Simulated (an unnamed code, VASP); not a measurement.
**Two plane-wave programs on AlGa2As3**

Contents of INCAR:

```
SYSTEM = AlGa2As3
ALGO     = Normal         ! electronic algorithm
EDIFF    = 1E-6           ! SCF threshold, eV
ENCUT    = 520            ! plane-wave cutoff, eV
GGA      = PE             ! functional
ISIF     = 2              ! what is computed and relaxed
ISMEAR   = 0              ! smearing method
LASPH    = .TRUE.         ! aspherical terms in the spheres
LCHARG   = .FALSE.        ! write CHGCAR
LREAL    = .FALSE.        ! projectors in reciprocal space
LWAVE    = .FALSE.        ! write WAVECAR
NBANDS   = 31             ! bands
NELM     = 60             ! most SCF steps
PREC     = Accurate       ! precision mode
SIGMA    = 0.1            ! smearing width, eV
```

Contents of KPOINTS:

```
k-points
0
G
  6 6 2
  0 0 0
```

POSCAR

```
AlGa2As3
1.0
    4.1735441100      0.0000000000      0.0000000000
   -2.0867720500      3.6143952200      0.0000000000
    0.0000000000      0.0000000000      9.5378862400
Al Ga As
1 2 3
Direct
    0.6666666700      0.3333333300      0.0000000000
    0.3333333300      0.6666666700      0.2391230000
    0.3333333300      0.6666666700      0.7608770000
    0.6666666700      0.3333333300      0.5000000000
    0.0000000000      0.0000000000      0.0000000000
    0.0000000000      0.0000000000      0.5000000000
```

Input for the unnamed code:

```yaml
crystal:
  lattice:
    - [4.17354411, 0.0, 0.0]
    - [-2.08677205, 3.61439522, 0.0]
    - [0.0, 0.0, 9.53788624]
  atoms:
    - { symbol: Al, position: [0.66666667, 0.33333333, 0.0] }
    - { symbol: Ga, position: [0.33333333, 0.66666667, 0.239123] }
    - { symbol: Ga, position: [0.33333333, 0.66666667, 0.760877] }
    - { symbol: As, position: [0.66666667, 0.33333333, 0.5] }
    - { symbol: As, position: [0.0, 0.0, 0.0] }
    - { symbol: As, position: [0.0, 0.0, 0.5] }
basis:
  ecutwfc: 420
kpoints:
  mp_grid: { grid: [6, 6, 2] }
hamiltonian:
  xc: pbe
scf:
  occupations: { method: gaussian, width: 0.1 }
  lower_state_search: "off"
output:
  forces: true
  stress: true
  eigenvalues: true
```

Change from the starting cell: species swapped into the Sr2Si3Ni type (P-6m2, No. 187).

Alike in both runs: task single point; functional PBE; k mesh 6 × 6 × 2; occupations gaussian, width 0.1 eV; no spin polarisation.

|  | VASP | unnamed code |
| --- | --- | --- |
| version | VASP 6.6.1 | unnamed code |
| potentials or method | VASP PAW PBE potentials, release 64 (Al, Ga_d, As) | scalar-relativistic, plane waves, PAW |
| plane-wave cutoff (eV) | 520 | 420 |
| valence electrons in the cell | 44 | 74 |

```csv
,VASP,unnamed code,unnamed code less VASP
gap on the k mesh at the Fermi level (eV),none,none,-
pressure (GPa),3.8,3.7,-0.17
"traceless stress, the component that is largest in VASP (GPa)",-6.79,-6.64,+0.149
rms of the force components (eV/Å),0.071,0.071,+0.0001
```

Atom by atom the forces differ by 0.000 eV/Å (rms over components). A gap of «none» marks a metal or a gap that the smearing closes. VASP's potentials hold 44 valence electrons a cell and the unnamed code's 74, so a difference there can come from the potentials and not from the codes.

Time and hardware:

|  | unnamed code | VASP |
| --- | --- | --- |
| wall time | 13 s | not given |
| run on | 1 thread | 1 core |
| processor | AMD EPYC (Zen 3) | Intel Xeon 6975P-C (Granite Rapids) |
| launch command | `dft run input.yaml --threads 1 --pin off --max-ram 2560MiB --backend cpu --events-out ev --progress --plain --runs-dir out` | `mpirun -np 1 vasp_std > vasp.out` |

Each time is that of a single run on a host shared with other jobs, which can slow it. A run may also have computed things that aren't shown. The unnamed code was a development build.
